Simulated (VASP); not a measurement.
# Y2InSnAu2 (P1) in VASP: a series of runs

The runs below take Y2InSnAu2 through single point, with PBE.

All numbers are computed with VASP 6.6.1; they aren't measurements. Logs are shortened: lines on timing, memory, paths and dates and some standing lists are left out, and cuts for length are marked.

## (1) The cell of the first run

The typed cell holds 6 atoms: a = 4.755 Å, b = 4.526 Å, c = 7.424 Å, α = 90.59°, β = 90.84°, γ = 60.53°.

## (2) Single point, PBE

Input file INCAR:

```
PREC     = Accurate       # precision mode
ENCUT    = 400            # plane-wave cutoff, eV
EDIFF    = 1E-6           # SCF threshold, eV
ISMEAR   = -1             # smearing method
SIGMA    = 0.05           # smearing width, eV
LREAL    = False          # projectors in reciprocal space
LASPH    = True           # aspherical terms in the spheres
NELM     = 120            # most SCF steps
ALGO     = Normal         # electronic algorithm
ISIF     = 2              # what is computed and relaxed
LWAVE    = False          # write WAVECAR
LCHARG   = False          # write CHGCAR
GGA      = PE             # functional
NBANDS   = 44             # bands
GGA_COMPAT= False
```

Input file KPOINTS:

```
regular mesh
0
Gamma
  4 4 2
```

Input file POSCAR:

```
Y2InSnAu2
1.0
    2.4543070000      4.0727710000     -0.0347400000
   -2.2258720000      3.9408840000     -0.0235210000
   -0.0178430000     -0.0534980000      7.4233390000
In Sn Y Au
1 1 2 2
Direct
    0.6732298722      0.6580128329      0.4838002314
    0.3162653385      0.3709045872      0.9691811333
    0.9357008805      0.0553129716      0.2407457433
    0.9791179553      0.0307653705      0.7372232617
    0.6827615621      0.6414066708      0.0715872821
    0.3372460766      0.2918182904      0.5697609643
```

Potentials or basis: VASP PAW PBE potentials, release 64 (In_d, Sn_d, Y_sv, Au).

Started as:

```sh
$ cat potpaw_PBE.64/In_d/POTCAR potpaw_PBE.64/Sn_d/POTCAR potpaw_PBE.64/Y_sv/POTCAR potpaw_PBE.64/Au/POTCAR > POTCAR
$ mpirun -np 1 vasp_std > vasp.out
```

OUTCAR:

```text
PREC = Accurate
   ENCUT = 400
   EDIFF = 1E-6
   ISMEAR = -1
   LREAL = False
   LASPH = True
   NELM = 120
   ISIF = 2
   GGA = PE

 ion  position               nearest neighbor table
   1  0.673  0.658  0.484-   6 2.58   6 2.82   6 2.89   3 2.98   5 3.06   4 3.11   3 3.22   4 3.28
                             4 3.45   3 3.53
   2  0.316  0.371  0.969-   5 2.67   5 2.75   5 2.98   6 2.98   4 3.13   4 3.19   3 3.24   4 3.26
                             3 3.38   3 3.48
   3  0.936  0.055  0.241-   5 2.64   5 2.94   1 2.98   1 3.22   2 3.24   5 3.35   2 3.38   2 3.48
                             6 3.52   1 3.53   6 3.55   4 3.69   4 3.74   6 3.89
   4  0.979  0.031  0.737-   6 2.81   6 2.94   1 3.11   2 3.13   6 3.16   2 3.19   2 3.26   1 3.28
                             5 3.45   1 3.45   3 3.69   5 3.73   3 3.74   5 3.81
   5  0.683  0.641  0.072-   3 2.64   2 2.67   2 2.75   3 2.94   2 2.98   1 3.06   3 3.35   4 3.45
                             4 3.73   4 3.81
   6  0.337  0.292  0.570-   1 2.58   4 2.81   1 2.82   1 2.89   4 2.94   2 2.98   4 3.16   3 3.52
                             3 3.55   3 3.89

  LATTYP: Found a triclinic cell.
 ALAT       =     4.7552385152
 B/A-ratio  =     0.9846089401
 C/A-ratio  =     1.5611316215
 COS(alpha) =     0.0050017065
 COS(beta)  =     0.0147182103
 COS(gamma) =     0.5400641227

  Lattice vectors:

 A1 = (   2.4543070000,   4.0727710000,  -0.0347400000)
 A2 = (   4.6801790000,   0.1318870000,  -0.0112190000)
 A3 = (   0.0178430000,   0.0534980000,  -7.4233390000)

Analysis of symmetry for initial positions (statically):
=====================================================================
 Subroutine PRICEL returns:
 Original cell was already a primitive cell.

 Routine SETGRP: Setting up the symmetry group for a
 triclinic supercell.

 Subroutine GETGRP returns: Found  1 space group operations
 (whereof  1 operations were pure point group operations)
 out of a pool of  2 trial point group operations.

The static configuration has the point symmetry C_1 .

Analysis of symmetry for dynamics (positions and initial velocities):
=====================================================================
 Subroutine PRICEL returns:
 Original cell was already a primitive cell.

 Routine SETGRP: Setting up the symmetry group for a
 triclinic supercell.

 Subroutine GETGRP returns: Found  1 space group operations
 (whereof  1 operations were pure point group operations)
 out of a pool of  2 trial point group operations.

The dynamic configuration has the point symmetry C_1 .

 Subroutine INISYM returns: Found  1 space group operations
 (whereof  1 operations are pure point group operations),
 and found     1 'primitive' translations

----------------------------------------------------------------------------------------

                                     Primitive cell

  volume of cell :     139.0876

  direct lattice vectors                    reciprocal lattice vectors
     2.454307000  4.072771000 -0.034740000     0.210322490  0.118801510  0.001361709
    -2.225872000  3.940884000 -0.023521000    -0.217357204  0.130985992  0.000421533
    -0.017843000 -0.053498000  7.423339000     0.000295574  0.000971003  0.134717978

  length of vectors
     4.755238515  4.526104959  7.423553214     0.241559937  0.253774825  0.134721802

  position of ions in fractional coordinates (direct lattice)
     0.673229872  0.658012833  0.483800231
     0.316265339  0.370904587  0.969181133
     0.935700881  0.055312972  0.240745743
     0.979117955  0.030765370  0.737223262
     0.682761562  0.641406671  0.071587282
     0.337246077  0.291818290  0.569760964

  ion indices of the primitive-cell ions
   primitive index   ion index
                 1           1
                 2           2
                 3           3
                 4           4
                 5           5
                 6           6

----------------------------------------------------------------------------------------

 KPOINTS: regular mesh

Automatic generation of k-mesh.
 Grid dimensions read from file:
 generate k-points for:    4    4    2

 Generating k-lattice:

  Cartesian coordinates                     Fractional coordinates (reciprocal lattice)
     0.052580623  0.029700378  0.000340427     0.250000000  0.000000000  0.000000000
    -0.054339301  0.032746498  0.000105383    -0.000000000  0.250000000  0.000000000
     0.000147787  0.000485502  0.067358989     0.000000000  0.000000000  0.500000000

  Length of vectors
     0.060389984  0.063443706  0.067360901

  Shift w.r.t. Gamma in fractional coordinates (k-lattice)
     0.000000000  0.000000000  0.000000000

 Subroutine IBZKPT returns following result:
 ===========================================

 Found     20 irreducible k-points:

 Following reciprocal coordinates:
            Coordinates               Weight
  0.000000  0.000000  0.000000      1.000000
  0.250000 -0.000000  0.000000      2.000000
  0.500000 -0.000000  0.000000      1.000000
 -0.000000  0.250000 -0.000000      2.000000
  0.250000  0.250000 -0.000000      2.000000
  0.500000  0.250000 -0.000000      2.000000
[... 12 lines left out ...]
  0.250000  0.500000  0.500000      2.000000
  0.500000  0.500000  0.500000      1.000000
   k-points           NKPTS =     20   k-points in BZ     NKDIM =     20   number of bands    NBANDS=     44
   number of dos      NEDOS =    301   number of ions     NIONS =      6
   total plane-waves  NPLWV =  46080
   dimension x,y,z NGX =    32 NGY =   30 NGZ =   48
   dimension x,y,z NGXF=    64 NGYF=   60 NGZF=   96
   ions per type =               1   1   2   2
   NGX,Y,Z   is equivalent  to a cutoff of  11.19, 11.02, 10.75 a.u.
   NGXF,Y,Z  is equivalent  to a cutoff of  22.37, 22.04, 21.50 a.u.
 SYSTEM =  unknown system
   PREC   = accura    normal or accurate (medium, high low for compatibility)
   ISTART =      0    job   : 0-new  1-cont  2-samecut
   ICHARG =      2    charge: 1-file 2-atom 10-const
   ISPIN  =      1    spin polarized calculation?
   LNONCOLLINEAR =      F non collinear calculations
   LSORBIT =      F    spin-orbit coupling
   LASPH  =      T    aspherical Exc in radial PAW
   ENCUT  =  400.0 eV  29.40 Ry    5.42 a.u.   7.75  7.38 12.11*2*pi/ulx,y,z
   NELM   =    120;   NELMIN=  2; NELMDL= -5     # of ELM steps
   EDIFF  = 0.1E-05   stopping-criterion for ELM
   LREAL  =      F    real-space projection
   EDIFFG = 0.1E-04   stopping-criterion for IOM
   NSW    =      0    number of steps for IOM
   IBRION =     -1    ionic relax: 0-MD 1-quasi-New 2-CG
   NFREE  =      0    steps in history (QN), initial steepest desc. (CG)
   ISIF   =      2    stress and relaxation
   ISYM   =      2    0-nonsym 1-usesym 2-fastsym
   POTIM  = 0.5000    time-step for ionic-motion
   TEBEG  =    0.0;   TEEND  =   0.0 temperature during run
   PSTRESS=    0.0 pullay stress
   NELECT =      71.0000    total number of electrons
   NUPDOWN=      -1.0000    fix difference up-down
   EMIN   =  10.00;   EMAX   =-10.00  energy-range for DOS
   EFERMI =   0.00;   METHOD = LEGACY
   ISMEAR =    -1;   SIGMA  =   0.05  broadening in eV -4-tet -1-fermi 0-gaus
   EFERMI_NEDOS =   21; number of points for ismear=-14 and -15
   IALGO  =     38    algorithm
   IMIX   =      4    mixing-type and parameters
     AMIX     =   0.40;   BMIX     =  1.00
     AMIX_MAG =   1.60;   BMIX_MAG =  1.00
  volume/ion in A,a.u.               =      23.18       156.43
  Fermi-wavevector in a.u.,A,eV,Ry     =   1.308373  2.472466 23.290981  1.711839
  Thomas-Fermi vector in A             =   2.439044
   LORBIT       =      0    0 simple, 1 ext, 2 COOP (PROOUT), +10 PAW based schemes
   GGA     = PE    functional components
   LHFCALC =     F    Hartree Fock is set to
   AEXX    =    0.0000 exact exchange contribution
   IVDW    =     0    specifies the selected vdW correction
   LEPSILON=     F    determine dielectric tensor
   LRPA    =     F    only Hartree local field effects (RPA)
 non-spin polarized calculation
  energy-cutoff  :      400.00
  volume of cell :      139.09
 maximum number of plane-waves:      2540
 NGX is ok and might be reduce to    32
   NGX = 15   NGY = 15   NGZ = 25

 number of electron      71.0000009 magnetization

 Free energy of the ion-electron system (eV)
  ---------------------------------------------------
  ext. energy  EPLUGINS =         0.00000000
  ---------------------------------------------------
  free energy    TOTEN  =       -29.40931107 eV

  energy without entropy =      -29.37266145  energy(sigma->0) =      -29.39098626

 E-fermi :   6.7942     XC(G=0): -10.8584

 val. band max:        6.7921648532   @ k =   0.2500   0.5000   0.5000
 cond. band min:       6.7972334237   @ k =   0.5000   0.5000   0.5000
 fundamental gap:      0.0050685705
 Fermi energy:         6.7942121548

 k-point     1 :       0.0000    0.0000    0.0000
  band No.  band energies     occupation
      1     -35.8113      2.00000
      2     -35.7915      2.00000
      3     -15.9785      2.00000
      4     -15.8812      2.00000
      5     -15.8401      2.00000
      6     -15.8305      2.00000
[... 36 lines left out ...]
     43      10.1135      0.00000
     44      10.4788      0.00000

 k-point     2 :       0.2500   -0.0000    0.0000
  band No.  band energies     occupation
      1     -35.8107      2.00000
      2     -35.7909      2.00000
      3     -15.9739      2.00000
      4     -15.8896      2.00000
      5     -15.8465      2.00000
      6     -15.8395      2.00000
[... 36 lines left out ...]
     43      10.2703      0.00000
     44      10.9344      0.00000

 k-point     3 :       0.5000   -0.0000    0.0000
  band No.  band energies     occupation
      1     -35.8101      2.00000
      2     -35.7904      2.00000
      3     -15.9696      2.00000
      4     -15.8995      2.00000
      5     -15.8554      2.00000
      6     -15.8447      2.00000
[... 788 lines left out ...]
     43      10.6082      0.00000
     44      10.8353      0.00000

 k-point    20 :       0.5000    0.5000    0.5000
  band No.  band energies     occupation
      1     -35.8065      2.00000
      2     -35.7930      2.00000
      3     -15.9141      2.00000
      4     -15.8705      2.00000
      5     -15.8503      2.00000
      6     -15.8459      2.00000
[... 36 lines left out ...]
     43       9.9627      0.00000
     44      10.1517      0.00000

------------------------ aborting loop because EDIFF is reached ----------------------------------------

  FORCE on cell =-STRESS in cart. coord.  units (eV):
  Direction    XX          YY          ZZ          XY          YZ          ZX
  --------------------------------------------------------------------------------------
  -------------------------------------------------------------------------------------
  Total        5.6694938      6.1370754      5.1460440     -3.8068649      0.2060964      1.4053912
  in kB       65.3079897     70.6941527     59.2782706    -43.8520094      2.3740643     16.1889722
  external PRESSURE =      65.0934710 kB  Pullay stress =       0.0000000 kB

 VOLUME and BASIS-vectors are now :
 -----------------------------------------------------------------------------
  energy-cutoff  :      400.00
  volume of cell :      139.09
      direct lattice vectors                 reciprocal lattice vectors
     2.454307000  4.072771000 -0.034740000     0.210322490  0.118801510  0.001361709
    -2.225872000  3.940884000 -0.023521000    -0.217357204  0.130985992  0.000421533
    -0.017843000 -0.053498000  7.423339000     0.000295574  0.000971003  0.134717978

 POSITION                                       TOTAL-FORCE (eV/Angst)
 -----------------------------------------------------------------------------------
      0.17903      5.30918      3.55255        -0.009376     -0.477199     -0.449534
     -0.06667      2.69792      7.17485         0.408377     -0.776009     -0.272995
      2.16908      4.01600      1.75333         2.246349     -0.423217      0.720137
      2.32142      4.06953      5.43792         0.261766     -0.485950      0.746072
      0.24674      5.30461      0.49261        -1.758804      1.006202     -0.491796
      0.16799      2.49307      4.21095        -1.148312      1.156173     -0.251885
 -----------------------------------------------------------------------------------
    total drift:                               -0.000707      0.000754     -0.001329

  FREE ENERGIE OF THE ION-ELECTRON SYSTEM (eV)
  ---------------------------------------------------
  free  energy   TOTEN  =       -29.4093110654 eV

  energy  without entropy=      -29.3726614532  energy(sigma->0) =      -29.39098626
```

It took 95 s on 1 thread of Intel Xeon (Emerald Rapids), shared host; peak memory 0.27 GiB.

What came out:

```
Free energy            : -29.4093 eV
Pressure               : 6.5 GPa
Largest force          : 2.397 eV/Å
Band gap on the k mesh : zero (an odd number of electrons rules out a gap without spin polarisation)
```

Forces on the atoms (eV/Å):
```
In  -0.009 -0.477 -0.450
Sn   0.408 -0.776 -0.273
Y    2.246 -0.423  0.720
Y    0.262 -0.486  0.746
Au  -1.759  1.006 -0.492
Au  -1.148  1.156 -0.252
```

Stress tensor (GPa, compression positive):
```
 6.53 -4.39  1.62
-4.39  7.07  0.24
 1.62  0.24  5.93
```

Caveat: the k points lie up to 0.42 Å⁻¹ apart, too coarse for converged energies and pressures of a metal; spin-orbit coupling is left out, which moves the levels of the heavy elements; forces of over 1 eV/Å act on the atoms, so gaps and moduli don't describe the material at rest.

## (3) Single point, PBE

Input file INCAR:

```
PREC = Accurate
ENCUT = 400
EDIFF = 1E-6
ISMEAR = -1
SIGMA = 0.05
LREAL = False
LASPH = True
NELM = 120
ALGO = Normal
ISIF = 2
LWAVE = False
LCHARG = True
GGA = PE
LELF = True
LVHAR = True
NBANDS = 44
GGA_COMPAT = False
```

Input file KPOINTS:

```
Automatic mesh
0
Gamma
  4 4 2
```

Input file POSCAR:

```
Y2InSnAu2
1.0
    2.4543070000      4.0727710000     -0.0347400000
   -2.2258720000      3.9408840000     -0.0235210000
   -0.0178430000     -0.0534980000      7.4233390000
In Sn Y Au
1 1 2 2
Direct
    0.6680558037      0.6534301257      0.4842915821
    0.3160829904      0.3659912046      0.9627372807
    0.9479231536      0.0312175707      0.2448083159
    0.9750313981      0.0356905124      0.7370326301
    0.6842193075      0.6439837914      0.0730676481
    0.3352417605      0.3035270523      0.5701301744
```

Potentials or basis: VASP PAW PBE potentials, release 64 (In_d, Sn_d, Y_sv, Au).

Started as:

```sh
$ cat potpaw_PBE.64/In_d/POTCAR potpaw_PBE.64/Sn_d/POTCAR potpaw_PBE.64/Y_sv/POTCAR potpaw_PBE.64/Au/POTCAR > POTCAR
$ mpirun -np 1 vasp_std > vasp.out
```

Wall time 86 s (1 thread of Intel Xeon (Emerald Rapids), shared host); peak memory 0.26 GiB.

Results (log left out):

```yaml
Free_energy: -29.6813 eV
Pressure: 5.4 GPa
Largest_force: 1.512 eV/Å
Band_gap_on_the_k_mesh: zero (an odd number of electrons rules out a gap without spin polarisation)
```

Forces on the atoms (eV/Å):
```
In  -0.262 -0.158 -0.522
Sn   0.465 -0.491  0.122
Y    1.471  0.141  0.321
Y    0.409 -0.523  0.799
Au  -1.233  0.322 -0.317
Au  -0.850  0.709 -0.404
```

Stress tensor (GPa, compression positive):
```
 4.33 -3.18  1.16
-3.18  6.38  0.53
 1.16  0.53  5.45
```

Levels at points of the mesh, in eV from the Fermi level:
```csv
k point,band 32,band 33,band 34,band 35,band 36,band 37,band 38,band 39,band 40,band 41
"(0.00, 0.00, 0.00)",-0.79,-0.36,0.25,1.12,1.30,1.45,1.96,2.25,2.38,2.63
"(0.50, 0.00, 0.00)",-2.98,-1.67,-0.99,-0.77,-0.11,0.89,2.05,2.55,2.67,2.97
"(0.00, 0.50, 0.00)",-2.73,-1.81,-1.24,-0.65,-0.54,0.61,1.71,2.50,2.82,3.02
"(0.50, 0.50, 0.00)",-2.83,-1.64,-1.22,-0.69,-0.46,0.79,1.95,2.54,2.94,3.01
"(0.00, 0.00, 0.50)",-1.12,-0.21,0.14,0.40,0.73,1.43,1.75,1.83,2.07,2.14
"(0.50, 0.00, 0.50)",-3.89,-0.86,-0.67,-0.36,-0.10,1.56,1.65,2.77,2.86,2.98
"(0.00, 0.50, 0.50)",-3.74,-1.22,-0.81,-0.67,-0.15,1.37,1.67,2.46,2.80,2.96
"(0.50, 0.50, 0.50)",-3.73,-1.13,-0.67,-0.43,0.01,1.41,1.55,2.62,2.80,2.98
```

Caveat: the k points lie up to 0.42 Å⁻¹ apart, too coarse for converged energies and pressures of a metal; spin-orbit coupling is left out, which moves the levels of the heavy elements; forces of over 1 eV/Å act on the atoms, so gaps and moduli don't describe the material at rest.

The gap in the log of VASP goes by the Fermi energy; the results here count the filled bands.